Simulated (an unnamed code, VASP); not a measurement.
## One calculation of BeCl, two programs

The input INCAR:

```
PREC = Accurate
ENCUT = 600
EDIFF = 1E-6
ISMEAR = 0
SIGMA = 0.1
LREAL = False
LASPH = True
NELM = 100
ALGO = Normal
ISIF = 3
LWAVE = False
LCHARG = False
GGA = PS
IBRION = 2
NSW = 100
EDIFFG = -0.05
```

KPOINTS

```
regular mesh
0
Gamma
  6 6 4
```

File POSCAR:

```
BeCl
1.0
    2.9644388489      0.0000000000      0.0000000000
    0.0000000000      2.9644388489      0.0000000000
    0.0000000000      0.0000000000      5.2814892086
Be Cl
2 2
Direct
    0.0000000000      0.5000000000      0.1460000000
    0.5000000000      0.0000000000      0.8540000000
    0.0000000000      0.5000000000      0.6950000000
    0.5000000000      0.0000000000      0.3050000000
```

Input for the unnamed code:

```yaml
crystal:
  lattice:
    - [2.9644388489, 0.0, 0.0]
    - [0.0, 2.9644388489, 0.0]
    - [0.0, 0.0, 5.2814892086]
  atoms:
    - { symbol: Be, position: [0.0, 0.5, 0.146] }
    - { symbol: Be, position: [0.5, 0.0, 0.854] }
    - { symbol: Cl, position: [0.0, 0.5, 0.695] }
    - { symbol: Cl, position: [0.5, 0.0, 0.305] }
basis:
  ecutwfc: 420
kpoints:
  mp_grid: { grid: [6, 6, 4] }
hamiltonian:
  xc: pbesol
scf:
  occupations: { method: gaussian, width: 0.1 }
output:
  forces: true
  stress: true
  eigenvalues: true
relax:
  adjacent_minimum: "off"
  f_tol: 0.05
  max_steps: 80
  cell: { stress_tol: 0.5 }
```

Alike in both runs: task relaxation of cell and atoms; functional PBEsol; k mesh 6 × 6 × 4; occupations gaussian, width 0.1 eV; no spin polarisation.

|  | VASP | unnamed code |
| --- | --- | --- |
| version | VASP 6.6.1 | unnamed code |
| potentials or method | VASP PAW PBE potentials, release 64 (Be, Cl), cutoff 600 eV | scalar-relativistic, plane waves, PAW |
| valence electrons in the cell | 18 | 18 |

|  | VASP | unnamed code | unnamed code less VASP |
| --- | --- | --- | --- |
| gap on the k mesh at the Fermi level, each at its own relaxed structure (eV) | none | none | - |
| relaxed volume (Å³/atom) | 15.86 | 16.17 | +0.307 |
| relaxed cell length with the largest relative difference (Å) | 7.573 | 7.726 | +0.1521 |

VASP's potentials were made for PBE, not for PBEsol. A gap of «none» marks a metal or a gap that the smearing closes.

Noted on VASP's run: the volume moved by over 15 %.
